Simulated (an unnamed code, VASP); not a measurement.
Two plane-wave programs on Ca8CO

```
CELL_PARAMETERS angstrom
7.81324 0.00000 0.00000
0.00000 7.81324 0.00000
0.00000 0.00000 20.60939
ATOMIC_POSITIONS crystal
Ca 0.25000 0.25000 0.19409
Ca 0.25000 0.75000 0.19409
Ca 0.75000 0.25000 0.19409
Ca 0.75000 0.75000 0.19409
Ca 0.00000 0.00000 0.32070
Ca 0.00000 0.50000 0.32070
Ca 0.50000 0.00000 0.32070
Ca 0.50000 0.50000 0.32070
C 0.17705 0.75000 0.49538
O 0.32295 0.75000 0.49538
```

Alike in both runs: task single point; functional PBE; k mesh 4 × 4 × 1; occupations gaussian, width 0.1 eV; no spin polarisation.

|  | VASP | unnamed code |
| --- | --- | --- |
| version | VASP 6.6.1 | unnamed code |
| potentials or method | VASP PAW PBE potentials, release 64 (Ca_sv, C, O) | scalar-relativistic, plane waves, PAW |
| plane-wave cutoff (eV) | 520 | 420 |
| valence electrons in the cell | 90 | 90 |

|  | VASP | unnamed code | unnamed code less VASP |
| --- | --- | --- | --- |
| gap on the k mesh at the Fermi level (eV) | none | none | - |
| rms of the force components (eV/Å) | 0.258 | 0.037 | -0.2206 |

Atom by atom the forces differ by 0.238 eV/Å (rms over components). A gap of «none» marks a metal or a gap that the smearing closes. One of these differences is far larger than is usual between the two programs; its cause wasn't traced.

Noted on VASP's run: the standard files for N, O and F lose accuracy on very short bonds.

How long it took:

|  | VASP | unnamed code |
| --- | --- | --- |
| wall time | not given | 23 s |
| run on | 1 core | 4 threads |
| processor | Intel Xeon Platinum 8488C (Sapphire Rapids) | Intel Xeon Platinum 8375C (Ice Lake) |
| launch command | `mpirun -np 1 vasp_std > vasp.out` | `dft run input.yaml --threads 4 --pin off --max-ram 12288MiB --backend cpu --events-out ev --progress --plain --runs-dir out` |

Each time is that of a single run on a host shared with other jobs, which can slow it. A time includes anything else that the run computed. The unnamed code was a development build. These times show the scale of the cost.
